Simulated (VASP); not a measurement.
A run of VASP 6.6.1 is set up as follows.

The input INCAR:

```
SYSTEM = WSe2
PREC = Accurate
ENCUT = 520
EDIFF = 1E-7
ISMEAR = 0
SIGMA = 0.05
LREAL = .FALSE.
LASPH = .TRUE.
NELM = 80
ALGO = Normal
ISIF = 2
LWAVE = .FALSE.
LCHARG = .FALSE.
GGA = PS
NBANDS = 35
```

KPOINTS

```
regular mesh
0
G
  9 9 2
  0 0 0
```

File POSCAR:

```
WSe2
1.0
   -3.2711504052      0.0000000000      0.0000000000
   -1.6355752026     -2.8328993505      0.0000000000
   -1.6354116451     -0.9442053535     13.2206689562
W Se
2 4
Direct
    0.1455854433      0.1455854433      0.5633000000
    0.6455687767      0.6455687767      0.0633000000
    0.0211358292      0.0211358292      0.9366861811
    0.5211191625      0.5211191625      0.4366861811
    0.2700350575      0.2700350575      0.1899138189
    0.4367183908      0.4367183908      0.6899138189
```

Potentials or basis: VASP PAW PBE potentials, release 64 (W_sv, Se).

The run is started by

```sh
$ cat potpaw_PBE.64/W_sv/POTCAR potpaw_PBE.64/Se/POTCAR > POTCAR
$ mpirun -np 1 vasp_std > vasp.out
```

Problem. Predict the pressure.

Solution. 1.2 GPa.

Problem. What does it give for the largest force?

Solution. 0.528 eV/Å.

Stress tensor (GPa, compression positive):
```
 0.62  0.00 -0.02
 0.00  0.61 -0.01
-0.02 -0.01  2.33
```

Caveat: the cell differs from its parent crystal (the part above a cut slid along it); the PAW data sets were made with another functional, which shifts forces and pressure a little; this functional lacks dispersion, which binds layers or chains, so the pressure and a relaxed spacing across them are unreliable.

The PBEsol single point behind this (6 atoms in its input) took 2.3 min (wall time) on one MPI rank of AMD EPYC 9R45 (Zen 5). The host was shared with other jobs, which can slow a run.
